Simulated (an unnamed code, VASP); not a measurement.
# One calculation of LiCl, two programs

```
Li Cl
1.0
     0.00000    2.55603    2.55603
     2.55603    0.00000    2.55603
     2.55603    2.55603    0.00000
Li Cl
1 1
Direct
  0.00000 0.00000 0.00000
  0.50000 0.50000 0.50000
```

Alike in both runs: task single point; functional PBE-based global hybrid with a share of 0.05 of exact exchange; k mesh 4 × 4 × 4; no spin polarisation.

|  | VASP | unnamed code |
| --- | --- | --- |
| version | VASP 6.6.1 | unnamed code |
| potentials or method | VASP PAW PBE potentials, release 64 (Li_sv, Cl) | plane waves |
| plane-wave cutoff (eV) | 520 | 420 |
| occupations | gaussian, width 0.01 eV | fixed |
| valence electrons in the cell | 10 | 10 |

```tsv
	VASP	unnamed code	unnamed code less VASP
gap on the k mesh at the Fermi level (eV)	6.82	6.81	-0.017
```

VASP's potentials were made for PBE, not for PBE-based global hybrid. The unnamed code's warnings: stress exchange threshold loose, stress scf threshold loose.

The k mesh is coarse, so the values compare programs but aren't converged. Noted on VASP's run: the cutoff is under 1.25 times that of the potentials, so the pressure is a little rough.

Cost of the runs:

- unnamed code: 3.1 s of wall time on 4 threads of an Arm Neoverse N1, started by `dft run input.yaml --threads 4 --pin off --max-ram 3686MiB --backend cpu --events-out ev --progress --plain --runs-dir out`.

Each run was timed once on a host shared with other jobs, which can slow it. A run may also have computed things that aren't shown. The unnamed code was a development build.
